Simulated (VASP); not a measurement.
The system is TiO.

```
Ti O
1.0
     3.04899    0.00000    0.00000
     0.00000    3.04899    0.00000
     0.00000    0.00000    3.72885
Ti O
1 1
Direct
  0.00000 0.00000 0.00000
  0.00000 0.00000 0.50000
```

Base run:

| Quantity | Value |
| --- | --- |
| Program | VASP 6.6.1 |
| Functional | PBE |
| Potentials or basis | VASP PAW PBE potentials, release 64 (Ti_sv, O) |
| Cutoff | 600 eV |
| k mesh | 9 × 9 × 7 |
| Occupations | fermi-dirac, width 0.05 eV |
| Spin | no spin polarisation |

Its results: band gap on the k mesh zero (bands 9 and 10 overlap by 0.73 eV); pressure -4.2 GPa.

**Question.** The run is repeated on the same cell with these changes: functional from PBE to r2SCAN0; cutoff from 600 eV to 580 eV; k mesh from 9 × 9 × 7 to 5 × 5 × 4. What comes out?

**Answer.** Band gap on the k mesh zero (bands 9 and 10 overlap by 1.64 eV); pressure -9.2 GPa.

Several settings changed at once.

Caveats: some runs use coarse meshes; the stress differs along the axes, from -10 to -1 GPa (at least some runs); semilocal functionals often make such compounds metallic where correlation or magnetic order opens a gap, which also shifts bond lengths (at least some runs); the PAW data sets were made with another functional, which shifts forces and pressure a little (at least some runs).

Wall times with 2 atoms in the input: PBE single point, 13 s on one MPI rank of Intel Xeon 8481C; r2SCAN0 single point, 21 min on one MPI rank of virtual AMD Turin. Launch command: `mpirun -np 1 vasp_std > vasp.out`. Each time covers all that its run computed. The hosts were shared, so the times are rough.
